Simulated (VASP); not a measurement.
# Mg3S2 (R-3m) in VASP: relaxation of cell and atoms with PBE

Aim: the relaxation of cell and atoms of Mg3S2 with PBE.

Program: VASP 6.6.1. These are calculated values, not measurements. Logs are shortened: lines on timing, memory, paths and dates and some standing lists are left out, and cuts for length are marked.

### 1 The cell of the first run

The structure is trigonal, space group R-3m (No. 166). Conventional cell: a = 4.949 Å, b = 4.949 Å, c = 13.954 Å, α = 90.00°, β = 90.00°, γ = 120.00°. Mg (site symmetry 2/m) has 4 Mg at 2.47 Å and 4 S at 2.47 to 2.73 Å within 3.3 Å. Within 3.3 Å of S (site symmetry -3m) lie 6 Mg at 2.47 Å. S (site symmetry -3m) has 6 Mg at 2.73 Å and 6 S at 3.68 Å within 3.7 Å.

The cell was generated, and may not be a known phase.

### 2 Relaxation of cell and atoms, PBE

Contents of INCAR:

```
  PREC = Accurate
  ENCUT = 600
  EDIFF = 1E-7
  ISMEAR = 0
  SIGMA = 0.2
  LREAL = False
  LASPH = True
  NELM = 120
  ALGO = Normal
  ISIF = 3
  LWAVE = False
  LCHARG = False
  GGA = PE
  IBRION = 2
  NSW = 36
  EDIFFG = -0.08
  GGA_COMPAT = False
  NELMIN = 4
```

Contents of KPOINTS:

```
regular mesh
0
Gamma
  4 4 4
```

Contents of POSCAR:

```
Mg3S2
1.0
    2.4745872500      1.4287036100      4.6512485800
   -2.4745872500      1.4287036100      4.6512485800
    0.0000000000     -2.8574072300      4.6512485800
Mg S
3 2
Direct
    0.0000000000      0.0000000000      0.5000000000
    0.5000000000      0.0000000000      0.0000000000
    0.0000000000      0.5000000000      0.0000000000
    0.5000000000      0.5000000000      0.5000000000
    0.0000000000      0.0000000000      0.0000000000
```

Potentials or basis: VASP PAW PBE potentials, release 64 (Mg, S).

Run with:

```sh
$ cat potpaw_PBE.64/Mg/POTCAR potpaw_PBE.64/S/POTCAR > POTCAR
$ mpirun -np 1 vasp_std > vasp.out
```

OUTCAR:

```text
PREC = Accurate
   ENCUT = 600
   EDIFF = 1E-7
   ISMEAR = 0
   LREAL = False
   LASPH = True
   NELM = 120
   ISIF = 3
   GGA = PE
   IBRION = 2
   NSW = 36
   EDIFFG = -0.08
   NELMIN = 4

 ion  position               nearest neighbor table
   1  0.000  0.000  0.500-   2 2.47   3 2.47   3 2.47   2 2.47   4 2.47   4 2.47   5 2.73   5 2.73

   2  0.500  0.000  0.000-   1 2.47   4 2.47   4 2.47   1 2.47   3 2.47   3 2.47   5 2.73   5 2.73

   3  0.000  0.500  0.000-   1 2.47   4 2.47   1 2.47   4 2.47   2 2.47   2 2.47   5 2.73   5 2.73

   4  0.500  0.500  0.500-   2 2.47   3 2.47   2 2.47   3 2.47   1 2.47   1 2.47
   5  0.000  0.000  0.000-   2 2.73   3 2.73   3 2.73   2 2.73   1 2.73   1 2.73

  LATTYP: Found a trigonal (rhomboedric) cell.
 ALAT       =     5.4588359030
 COS(alpha) =     0.5890060223

  Lattice vectors:

 A1 = (   2.4745872500,   1.4287036100,   4.6512485800)
 A2 = (  -2.4745872500,   1.4287036100,   4.6512485800)
 A3 = (   0.0000000000,  -2.8574072300,   4.6512485800)

Analysis of symmetry for initial positions (statically):
=====================================================================
 Subroutine PRICEL returns:
 Original cell was already a primitive cell.

 Routine SETGRP: Setting up the symmetry group for a
 trigonal (rhombohedral) supercell.

 Subroutine GETGRP returns: Found 12 space group operations
 (whereof 12 operations were pure point group operations)
 out of a pool of 12 trial point group operations.

The static configuration has the point symmetry D_3d.

Analysis of symmetry for dynamics (positions and initial velocities):
=====================================================================
 Subroutine PRICEL returns:
 Original cell was already a primitive cell.

 Routine SETGRP: Setting up the symmetry group for a
 trigonal (rhombohedral) supercell.

 Subroutine GETGRP returns: Found 12 space group operations
 (whereof 12 operations were pure point group operations)
 out of a pool of 12 trial point group operations.

The dynamic configuration has the point symmetry D_3d.

 Subroutine INISYM returns: Found 12 space group operations
 (whereof 12 operations are pure point group operations),
 and found     1 'primitive' translations

----------------------------------------------------------------------------------------

                                     Primitive cell

  volume of cell :      98.6656

  direct lattice vectors                    reciprocal lattice vectors
     2.474587250  1.428703610  4.651248580     0.202053898  0.116655873  0.071665345
    -2.474587250  1.428703610  4.651248580    -0.202053898  0.116655873  0.071665345
     0.000000000 -2.857407230  4.651248580     0.000000000 -0.233311745  0.071665345

  length of vectors
     5.458835903  5.458835903  5.458835904     0.244070260  0.244070260  0.244070260

  position of ions in fractional coordinates (direct lattice)
     1.000000000  1.000000000  0.500000000
     0.500000000  1.000000000  0.000000000
     1.000000000  0.500000000  0.000000000
     0.500000000  0.500000000  0.500000000
     0.000000000  0.000000000  0.000000000

  ion indices of the primitive-cell ions
   primitive index   ion index
                 1           1
                 2           2
                 3           3
                 4           4
                 5           5

----------------------------------------------------------------------------------------

 KPOINTS: regular mesh

Automatic generation of k-mesh.
 Grid dimensions read from file:
 generate k-points for:    4    4    4

 Generating k-lattice:

  Cartesian coordinates                     Fractional coordinates (reciprocal lattice)
     0.050513475  0.029163968  0.017916336     0.250000000 -0.000000000 -0.000000000
    -0.050513475  0.029163968  0.017916336    -0.000000000  0.250000000 -0.000000000
     0.000000000 -0.058327936  0.017916336     0.000000000  0.000000000  0.250000000

  Length of vectors
     0.061017565  0.061017565  0.061017565

  Shift w.r.t. Gamma in fractional coordinates (k-lattice)
     0.000000000  0.000000000  0.000000000

 Subroutine IBZKPT returns following result:
 ===========================================

 Found     13 irreducible k-points:

 Following reciprocal coordinates:
            Coordinates               Weight
  0.000000  0.000000  0.000000      1.000000
  0.250000 -0.000000 -0.000000      6.000000
  0.500000 -0.000000 -0.000000      3.000000
  0.250000  0.250000 -0.000000      6.000000
  0.500000  0.250000 -0.000000     12.000000
 -0.250000  0.250000  0.000000      6.000000
  0.500000  0.500000 -0.000000      3.000000
  0.250000  0.250000  0.250000      2.000000
  0.500000  0.250000  0.250000      6.000000
 -0.250000  0.250000  0.250000      6.000000
  0.500000  0.500000  0.250000      6.000000
 -0.250000  0.500000  0.250000      6.000000
  0.500000  0.500000  0.500000      1.000000
   k-points           NKPTS =     13   k-points in BZ     NKDIM =     13   number of bands    NBANDS=     13
   number of dos      NEDOS =    301   number of ions     NIONS =      5
   total plane-waves  NPLWV = 110592
   dimension x,y,z NGX =    48 NGY =   48 NGZ =   48
   dimension x,y,z NGXF=    96 NGYF=   96 NGZF=   96
   ions per type =               3   2
   NGX,Y,Z   is equivalent  to a cutoff of  14.62, 14.62, 14.62 a.u.
   NGXF,Y,Z  is equivalent  to a cutoff of  29.24, 29.24, 29.24 a.u.
 SYSTEM =  unknown system
   PREC   = accura    normal or accurate (medium, high low for compatibility)
   ISTART =      0    job   : 0-new  1-cont  2-samecut
   ICHARG =      2    charge: 1-file 2-atom 10-const
   ISPIN  =      1    spin polarized calculation?
   LNONCOLLINEAR =      F non collinear calculations
   LSORBIT =      F    spin-orbit coupling
   LASPH  =      T    aspherical Exc in radial PAW
   ENCUT  =  600.0 eV  44.10 Ry    6.64 a.u.  10.90 10.90 10.90*2*pi/ulx,y,z
   NELM   =    120;   NELMIN=  4; NELMDL= -5     # of ELM steps
   EDIFF  = 0.1E-06   stopping-criterion for ELM
   LREAL  =      F    real-space projection
   EDIFFG = -.8E-01   stopping-criterion for IOM
   NSW    =     36    number of steps for IOM
   IBRION =      2    ionic relax: 0-MD 1-quasi-New 2-CG
   NFREE  =      1    steps in history (QN), initial steepest desc. (CG)
   ISIF   =      3    stress and relaxation
   ISYM   =      2    0-nonsym 1-usesym 2-fastsym
   POTIM  = 0.5000    time-step for ionic-motion
   TEBEG  =    0.0;   TEEND  =   0.0 temperature during run
   PSTRESS=    0.0 pullay stress
   NELECT =      18.0000    total number of electrons
   NUPDOWN=      -1.0000    fix difference up-down
   EMIN   =  10.00;   EMAX   =-10.00  energy-range for DOS
   EFERMI =   0.00;   METHOD = LEGACY
   ISMEAR =     0;   SIGMA  =   0.20  broadening in eV -4-tet -1-fermi 0-gaus
   EFERMI_NEDOS =   21; number of points for ismear=-14 and -15
   IALGO  =     38    algorithm
   IMIX   =      4    mixing-type and parameters
     AMIX     =   0.40;   BMIX     =  1.00
     AMIX_MAG =   1.60;   BMIX_MAG =  1.00
  volume/ion in A,a.u.               =      19.73       133.17
  Fermi-wavevector in a.u.,A,eV,Ry     =   0.928490  1.754591 11.729489  0.862093
  Thomas-Fermi vector in A             =   2.054672
   LORBIT       =      0    0 simple, 1 ext, 2 COOP (PROOUT), +10 PAW based schemes
   GGA     = PE    functional components
   LHFCALC =     F    Hartree Fock is set to
   AEXX    =    0.0000 exact exchange contribution
   IVDW    =     0    specifies the selected vdW correction
   LEPSILON=     F    determine dielectric tensor
   LRPA    =     F    only Hartree local field effects (RPA)
 conjugate gradient relaxation of ions
 non-spin polarized calculation
 Gauss-broadening in eV      SIGMA  =   0.20
  energy-cutoff  :      600.00
  volume of cell :       98.67
 maximum number of plane-waves:      3310
 NGX is ok and might be reduce to    48

--------------------------------------- Ionic step        1  -------------------------------------------

 number of electron      18.0000001 magnetization

 Free energy of the ion-electron system (eV)
  ---------------------------------------------------
  ext. energy  EPLUGINS =         0.00000000
  ---------------------------------------------------
  free energy    TOTEN  =       -12.60713730 eV

  energy without entropy =      -12.57352870  energy(sigma->0) =      -12.59033300

------------------------ aborting loop because EDIFF is reached ----------------------------------------

  FORCE on cell =-STRESS in cart. coord.  units (eV):
  Direction    XX          YY          ZZ          XY          YZ          ZX
  --------------------------------------------------------------------------------------
  -------------------------------------------------------------------------------------
  Total       17.0074537     17.0074537     -4.8393125      0.0000000      0.0000000      0.0000000
  in kB      276.1748743    276.1748737    -78.5829877      0.0000000      0.0000001      0.0000000
  external PRESSURE =     157.9222534 kB  Pullay stress =       0.0000000 kB
[... 258 lines left out ...]
  energy  without entropy=      -15.2145794230  energy(sigma->0) =      -15.22556719

--------------------------------------- Ionic step        8  -------------------------------------------

 number of electron      17.9999999 magnetization

 Free energy of the ion-electron system (eV)
  ---------------------------------------------------
  ext. energy  EPLUGINS =         0.00000000
  ---------------------------------------------------
  free energy    TOTEN  =       -15.24271550 eV

  energy without entropy =      -15.22164479  energy(sigma->0) =      -15.23218014

 E-fermi :   3.4222     XC(G=0):  -8.5253

 val. band max:        3.4211034045   @ k =   0.5000  -0.0000  -0.0000
 cond. band min:       3.5046423225   @ k =   0.2500   0.2500  -0.0000
 fundamental gap:      0.0835389180
 Fermi energy:         3.4222409797

 k-point     1 :       0.0000    0.0000    0.0000
  band No.  band energies     occupation
      1     -10.5627      2.00000
      2      -8.8438      2.00000
      3      -1.9442      2.00000
      4      -1.1211      2.00000
      5      -1.1211      2.00000
      6       0.6677      2.00000
      7       0.6677      2.00000
      8       0.9960      2.00000
      9       1.5746      2.00000
     10       4.0032      0.00004
     11       4.0032      0.00004
     12       4.4267      0.00000
     13       6.5390      0.00000
[... 222 lines left out ...]
  FREE ENERGIE OF THE ION-ELECTRON SYSTEM (eV)
  ---------------------------------------------------
  free  energy   TOTEN  =       -15.2427155033 eV

  energy  without entropy=      -15.2216447862  energy(sigma->0) =      -15.23218014

 reached required accuracy - stopping structural energy minimisation
```

It took 6.9 min on 1 thread of Intel Xeon 8481C, shared host; peak memory 0.34 GiB.

What came out:

| Item | Value |
| --- | --- |
| Free energy | -15.2427 eV |
| Relaxed volume | 22.70 Å³/atom |
| Relaxed cell | a = 5.148 Å, b = 5.148 Å, c = 5.148 Å, α = 68.36°, β = 68.36°, γ = 68.36° |
| Space group after relaxing (to 0.1 Å) | R-3m (No. 166) |
| Energy gained by relaxing | 527.1 meV/atom |
| Ionic steps | 8 |
| Pressure after relaxing | 0.0 GPa |
| Band gap on the k mesh | zero (bands 9 and 10 overlap by 0.10 eV) |

The path:
```
step  energy change (eV)  largest force (eV/Å)  pressure (GPa)  volume (Å³)
   1              0.0000                0.0000           15.79        98.67
   2             -2.3076                0.0000           -2.98       127.46
   3             -2.3071                0.0000           -2.67       126.41
   4             -2.5184                0.0000           -1.53       120.12
   5             -2.6192                0.0000           -0.08       114.44
   6             -2.6292                0.0000            0.77       111.80
   7             -2.6294                0.0000            0.66       112.12
   8             -2.6356                0.0000            0.04       113.50
```

Final structure:
```
Mg S
1.0
     2.89194    1.66966    3.91756
    -2.89194    1.66966    3.91756
     0.00000   -3.33932    3.91756
Mg S
3 2
Cartesian
  0.0000 -1.6697 1.9588
  1.4460 0.8348 1.9588
  -1.4460 0.8348 1.9588
  0.0000 0.0000 5.8763
  0.0000 0.0000 0.0000
```

Caveat: the k points lie up to 0.34 Å⁻¹ apart in the final cell; the volume moved by over 15 % at a fixed basis, so the end points are rough; semilocal functionals underestimate gaps, and a narrow one can read as zero.

The gap in the log of VASP goes by the Fermi energy; the results here count the filled bands.